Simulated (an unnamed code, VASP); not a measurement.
# V2MoS6 in VASP and in the unnamed code

```
CELL_PARAMETERS angstrom
5.51364 0.00000 0.00000
-2.75682 4.77495 0.00000
0.00000 0.00000 6.88935
ATOMIC_POSITIONS crystal
V 0.33333 0.66667 0.00000
V 0.66667 0.33333 0.00000
Mo 0.00000 0.00000 0.00000
S 0.65801 0.00000 0.78137
S 0.34199 0.34199 0.78137
S 0.00000 0.65801 0.78137
S 0.34199 0.00000 0.21863
S 0.00000 0.34199 0.21863
S 0.65801 0.65801 0.21863
```

Alike in both runs: functional PBE; k mesh 12 × 12 × 6; occupations gaussian, width 0.1 eV; no spin polarisation.

The unnamed code relaxed the structure, and its values are those at the end. VASP's run is a single point on that final structure, the one shown.

|  | VASP | unnamed code |
| --- | --- | --- |
| version | VASP 6.6.1 | unnamed code |
| potentials or method | VASP PAW PBE potentials, release 64 (V_sv, Mo_sv, S) | scalar-relativistic, plane waves, PAW |
| plane-wave cutoff (eV) | 520 | 420 |
| valence electrons in the cell | 76 | 76 |

```tsv
	VASP	unnamed code	unnamed code less VASP
gap on the k mesh at the Fermi level (eV)	none	none	-
pressure (GPa)	-0.1	0.0	+0.07
```

A gap of «none» marks a metal or a gap that the smearing closes.

How long it took:

|  | VASP | unnamed code |
| --- | --- | --- |
| wall time | not given | 11 min |
| run on | 1 core | 1 thread |
| processor | Intel Xeon 8259CL | Intel Xeon at 2.5 GHz (Skylake/Cascade Lake) |
| launch command | `mpirun -np 1 vasp_std > vasp.out` | `dft run input.yaml --threads 1 --pin off --max-ram 2560MiB --backend cpu --events-out ev --progress --plain --runs-dir out` |

Each run was timed once on a host shared with other jobs, which can slow it. The unnamed code's time covers its whole relaxation, of 6 steps. The unnamed code was a development build.
